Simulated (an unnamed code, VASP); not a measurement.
## One calculation of CdRuC6N6, two programs

```xyz
14
Lattice="0.0000 5.5931 5.5931 5.5931 0.0000 5.5931 5.5931 5.5931 0.0000" Properties=species:S:1:pos:R:3 pbc="T T T"
Cd    0.0000    0.0000    0.0000
Ru    5.5931    5.5931    5.5931
C     2.4301    5.5931    5.5931
C     5.5931    2.4301    5.5931
C     5.5931    5.5931    2.4301
C     8.7561    5.5931    5.5931
C     5.5931    8.7561    5.5931
C     5.5931    5.5931    8.7561
N     3.6041    5.5931    5.5931
N     5.5931    3.6041    5.5931
N     5.5931    5.5931    3.6041
N     7.5821    5.5931    5.5931
N     5.5931    7.5821    5.5931
N     5.5931    5.5931    7.5821
```

Alike in both runs: functional PBE; k mesh 4 × 4 × 4; occupations gaussian, width 0.1 eV; collinear spin.

The unnamed code relaxed the structure, and its values are those at the end. VASP's run is a single point on that final structure, the one shown.

```csv
,VASP,unnamed code
version,VASP 6.6.1,unnamed code
potentials or method,"VASP PAW PBE potentials, release 64 (Cd, Ru_pv, C, N)","scalar-relativistic, plane waves, PAW"
plane-wave cutoff (eV),520,420
valence electrons in the cell,80,90
```

```tsv
	VASP	unnamed code	unnamed code less VASP
gap on the k mesh at the Fermi level (eV)	none	none	-
pressure (GPa)	0.3	0.0	-0.32
rms of the force components (eV/Å)	0.186	0.004	-0.1820
net moment per atom (μB)	0.14	0.14	0.000
size of the moment on the site where the two differ most (μB)	1.31	0.99	-0.327
```

Site moments also hang on the region over which each program counts them. A gap of «none» marks a metal or a gap that the smearing closes. One of these differences is far larger than is usual between the two programs; its cause wasn't traced. VASP's potentials hold 80 valence electrons a cell and the unnamed code's 90, so a difference there can come from the potentials and not from the codes.

Noted on VASP's run: the standard files for N, O and F lose accuracy on very short bonds.

Time and hardware:

|  | unnamed code | VASP |
| --- | --- | --- |
| wall time | 119 s | not given |
| run on | 1 thread | 2 cores (one MPI rank each) |
| processor | Intel Xeon 6975P-C (Granite Rapids) | AMD EPYC 9R45 (Zen 5) |
| launch command | `dft run input.yaml --threads 1 --pin off --max-ram 2560MiB --backend cpu --events-out ev --progress --plain --runs-dir out` | `mpirun -np 2 vasp_std > vasp.out` |

Each time is that of a single run on a host shared with other jobs, which can slow it. The unnamed code's time covers its whole relaxation, of 10 steps. The unnamed code was a development build.
